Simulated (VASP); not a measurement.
A run of VASP 6.6.1 is set up as follows.

INCAR

```
SYSTEM = CaCu3C2
ALGO = Normal ; EDIFF = 1E-7
ENCUT = 520 ; GGA = PE
ISIF = 2 ; ISMEAR = 0
LASPH = .TRUE. ; LCHARG = .TRUE.
LELF = .TRUE. ; LREAL = .FALSE.
LVHAR = .TRUE. ; LWAVE = .FALSE.
NBANDS = 34 ; NELM = 60
PREC = Accurate ; SIGMA = 0.1
```

The input KPOINTS:

```
k-points
0
G
  6 6 2
  0 0 0
```

The input POSCAR:

```
CaCu3C2
1.0
    2.8793588640      0.0000000000      0.0000000000
    0.0000000000      2.8793588640      0.0000000000
    0.0000000000      0.0000000000      9.2505650422
Ca Cu C
1 3 2
Direct
    0.5000000000      0.5000000000      0.5000000000
    0.0000000000      0.0000000000      0.0000000000
    0.0000000000      0.0000000000      0.7446863317
    0.0000000000      0.0000000000      0.2553136683
    0.5000000000      0.5000000000      0.7944125335
    0.5000000000      0.5000000000      0.2055874665
```

Potentials or basis: VASP PAW PBE potentials, release 64 (Ca_sv, Cu, C).

Launch:

```bash
$ cat potpaw_PBE.64/Ca_sv/POTCAR potpaw_PBE.64/Cu/POTCAR potpaw_PBE.64/C/POTCAR > POTCAR
$ mpirun -np 1 vasp_std > vasp.out
```

Predict the largest force.

0.029 eV/Å.

Estimate the pressure.

0.4 GPa.

Stress tensor (GPa, compression positive):
```
0.49 0.00 0.00
0.00 0.49 0.00
0.00 0.00 0.26
```

Caveat: the k points lie up to 0.36 Å⁻¹ apart, too coarse for converged energies and pressures of a metal.

Cost: the PBE single point behind this (6 atoms in its input) took 74 s of wall time on one MPI rank of Intel Xeon Platinum 8259CL (Skylake/Cascade Lake). The host was shared with other jobs, which can slow a run.
